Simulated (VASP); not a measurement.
As:

```
CELL_PARAMETERS angstrom
1.88080 1.08588 3.51406
-1.88080 1.08588 3.51406
0.00000 -2.17176 3.51406
ATOMIC_POSITIONS crystal
As 0.22600 0.22600 0.22600
As 0.77400 0.77400 0.77400
```

- Program: VASP 6.6.1
- Task: relaxation of cell and atoms
- Functional: RPBE
- Dispersion: D4
- Potentials or basis: VASP PAW PBE potentials, release 64 (As)
- Cutoff: 600 eV
- k mesh: 9 × 9 × 9
- Occupations: fermi-dirac, width 0.05 eV
- Spin: no spin polarisation

At the start: pressure -1.4 GPa; volume 21.53 Å³/atom.

Problem. How do energy, volume and symmetry change on relaxing?

Solution. Over 11 steps the energy falls by 30.9 meV/atom and the volume is 20.02 Å³/atom (-7.0 %); space group R-3m (No. 166, to 0.05 Å).

Step by step:
```
step  energy change (eV)  largest force (eV/Å)  pressure (GPa)  volume (Å³)
   1              0.0000                0.5698           -1.36        43.06
   2             -0.0313                0.2481           -0.83        41.93
   3             -0.0443                0.0639           -0.02        40.47
   4             -0.0559                0.0471            0.28        40.07
   5             -0.0607                0.0225            0.62        39.70
   6             -0.0608                0.0160            0.71        39.61
   7             -0.0602                0.0978           -0.94        40.35
   8             -0.0616                0.0525           -0.01        39.93
   9             -0.0618                0.0056            0.04        39.97
  10             -0.0618                0.0016            0.05        39.97
  11             -0.0619                0.0037           -0.04        40.03
```

Final structure:
```yaml
crystal:
  lattice:
    - [1.88056, 1.08574, 3.26760]
    - [-1.88056, 1.08574, 3.26760]
    - [0.00000, -2.17148, 3.26760]
  atoms:
    - { symbol: As, position: [0.23278, 0.23278, 0.23278] }
    - { symbol: As, position: [0.76722, 0.76722, 0.76722] }
```

Caveat: the PAW data sets were made with another functional, which shifts forces and pressure a little; pairwise dispersion overbinds metals, which lowers pressure and volume.

The RPBE+D4 cell relaxation behind this (2 atoms in its input) took 3.7 min on one MPI rank of Intel Xeon Platinum 8488C (Sapphire Rapids). Command: `mpirun -np 1 vasp_std > vasp.out`. The host was shared with other jobs, which can slow a run.
